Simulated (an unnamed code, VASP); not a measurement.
## Ni: VASP beside the unnamed code

```
CELL_PARAMETERS angstrom
0.00000 1.71246 1.71246
1.71246 0.00000 1.71246
1.71246 1.71246 0.00000
ATOMIC_POSITIONS crystal
Ni 0.00000 0.00000 0.00000
```

Alike in both runs: task single point; functional LDA; k mesh 16 × 16 × 16; occupations fermi-dirac, width 0.05 eV; non-collinear spin, spin-orbit coupling.

|  | VASP | unnamed code |
| --- | --- | --- |
| version | VASP 6.6.1 | unnamed code |
| potentials or method | VASP PAW LDA potentials, release 64 (Ni), cutoff 520 eV | plane waves (420 eV) with PAW, fully relativistic with spin-orbit coupling |
| valence electrons in the cell | 10 | 18 |

|  | VASP | unnamed code | unnamed code less VASP |
| --- | --- | --- | --- |
| net moment per atom (μB) | 0.57 | 0.57 | +0.006 |

LDA's correlation is that of Perdew and Zunger in VASP and of Perdew and Wang (1992) in the unnamed code. VASP's potentials hold 10 valence electrons a cell and the unnamed code's 18, so a difference there can come from the potentials and not from the codes.
